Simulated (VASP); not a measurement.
BP, 2 atoms in the cell. The cell holds a slab with vacuum, 2 atoms: a = 3.193 Å, b = 3.193 Å, c = 21.400 Å, α = 90.00°, β = 90.00°, γ = 120.00°. 

- Program: VASP 6.6.1
- Task: single point
- Functional: PBEsol
- Dispersion: D4
- Potentials or basis: VASP PAW PBE potentials, release 64 (B, P)
- Cutoff: 420 eV
- k mesh: 12 × 12 × 1
- Occupations: gaussian, width 0.04 eV
- Spin: no spin polarisation
- Dipole correction: yes
- Further INCAR settings: ALGO = Normal; EDIFF = 1e-06; NBANDS = 11; NELMDL = -8

Potentials or basis: VASP PAW PBE potentials, release 64 (B, P).

The run is started by

```sh
$ cat potpaw_PBE.64/B/POTCAR potpaw_PBE.64/P/POTCAR > POTCAR
$ mpirun -np 1 vasp_std > vasp.out
```

Hardware: 1 thread of Intel Xeon 8481C, on a shared host.

Problem. How long does it take, and how much memory?

Solution. It took 30 s on 1 thread of Intel Xeon 8481C, on a shared host, peak memory 0.27 GiB. Counts: scf iterations 23, k points 19.
